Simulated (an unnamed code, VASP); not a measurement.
TaTe in VASP and in the unnamed code

INCAR

```
PREC = Accurate ; ENCUT = 500
EDIFF = 1E-6 ; ISMEAR = -1
SIGMA = 0.05 ; LREAL = False
LASPH = True ; NELM = 120
ALGO = Normal ; ISIF = 2
LWAVE = False ; LCHARG = True
GGA = RP ; LELF = True
LVHAR = True ; NBANDS = 16
GGA_COMPAT = False
```

KPOINTS

```
Automatic mesh
0
Gamma
  7 7 7
```

File POSCAR:

```
TaTe
1.0
    3.6169455900      0.0000000000      0.0000000000
    0.0000000000      3.6169455900      0.0000000000
    0.0000000000      0.0000000000      3.6169455900
Ta Te
1 1
Direct
    0.0000000000      0.0000000000      0.0000000000
    0.5000000000      0.5000000000      0.5000000000
```

File input.yaml:

```yaml
crystal:
  lattice:
    - [3.61694559, 0.0, 0.0]
    - [0.0, 3.61694559, 0.0]
    - [0.0, 0.0, 3.61694559]
  atoms:
    - { symbol: Ta, position: [0.0, 0.0, 0.0] }
    - { symbol: Te, position: [0.5, 0.5, 0.5] }
hamiltonian:
  xc: rpbe
  pseudopotentials: { kind: paw }
kpoints:
  mp_grid: { grid: [7, 7, 7] }
  band_path:
    path:
      - [[0.0, 0.0, 0.0], [0.0, 0.5, 0.0], [0.5, 0.5, 0.0], [0.0, 0.0, 0.0], [0.5, 0.5, 0.5], [0.0, 0.5, 0.0]]
      - [[0.5, 0.5, 0.0], [0.5, 0.5, 0.5]]
    npoints: 14
scf:
  occupations: { method: fermi_dirac, width: 0.05 }
  n_extra_bands: 6
output:
  forces: true
  stress: true
  eigenvalues: true
  fatbands: false
```

Alike in both runs: functional RPBE; k mesh 7 × 7 × 7; occupations fermi-dirac, width 0.05 eV; no spin polarisation.

```csv
,VASP,unnamed code
version,VASP 6.6.1,unnamed code
potentials or method,"VASP PAW PBE potentials, release 64 (Ta_pv, Te)",unnamed-code PAW
plane-wave cutoff (eV),500,420
valence electrons in the cell,17,29
task,single point,band structure
```

```tsv
	VASP	unnamed code	unnamed code less VASP
gap on the k mesh at the Fermi level (eV)	none	none	-
pressure (GPa)	-14.7	-14.6	+0.07
```

VASP's potentials were made for PBE, not for RPBE. A gap of «none» marks a metal or a gap that the smearing closes. With one functional, cell and mesh, what is left measures potentials, basis and numerics. VASP's potentials hold 17 valence electrons a cell and the unnamed code's 29, so a difference there can come from the potentials and not from the codes.

Neither program's run includes spin-orbit coupling.

Time and hardware:

|  | VASP | unnamed code |
| --- | --- | --- |
| wall time | not given | 1.6 s |
| run on | 1 core | 2 threads |
| processor | Intel Xeon 8481C | Intel Xeon at 2.7 GHz |
| launch command | `mpirun -np 1 vasp_std > vasp.out` | `dft run input.yaml --threads 2 --pin off --max-ram 5632MiB --backend cpu --events-out ev --progress --plain --runs-dir out` |

Each run was timed once on a shared host, so it is rough. A time includes anything else that the run computed. The unnamed code was a development build.
